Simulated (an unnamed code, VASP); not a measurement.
## MgO in VASP and in the unnamed code

```xyz
2
Lattice="3.2990 0.0000 0.0000 -1.6495 2.8570 0.0000 0.0000 0.0000 28.0000" Properties=species:S:1:pos:R:3 pbc="T T T"
Mg    0.0000    1.9047   14.4285
O     1.6495    0.9523   13.5715
```

Alike in both runs: task single point; functional PBE; dispersion D3(BJ); k mesh 9 × 9 × 1; occupations gaussian, width 0.02 eV; no spin polarisation.

|  | VASP | unnamed code |
| --- | --- | --- |
| version | VASP 6.6.1 | unnamed code |
| potentials or method | VASP PAW PBE potentials, release 64 (Mg, O) | scalar-relativistic, plane waves, PAW |
| plane-wave cutoff (eV) | 520 | 420 |
| valence electrons in the cell | 8 | 16 |

```tsv
	VASP	unnamed code	unnamed code less VASP
gap on the k mesh at the Fermi level (eV)	0.60	0.62	+0.018
least direct gap on the mesh (eV)	0.60	0.62	+0.018
rms of the force components (eV/Å)	2.306	2.292	-0.0135
```

Atom by atom the forces differ by 0.014 eV/Å (rms over components). VASP's potentials hold 8 valence electrons a cell and the unnamed code's 16, so a difference there can come from the potentials and not from the codes.

Cost of the runs:

|  | VASP | unnamed code |
| --- | --- | --- |
| wall time | not given | 6.6 s |
| run on | 1 core | 1 thread |
| processor | Intel Xeon 8259CL | Arm Neoverse N1 |
| launch command | `mpirun -np 1 vasp_std > vasp.out` | `dft run input.yaml --threads 1 --pin off --max-ram 3072MiB --backend cpu --events-out ev --progress --plain --runs-dir out` |

Each run was timed once on a shared host, so it is rough. A time includes anything else that the run computed. The unnamed code was a development build. These times show the scale of the cost.
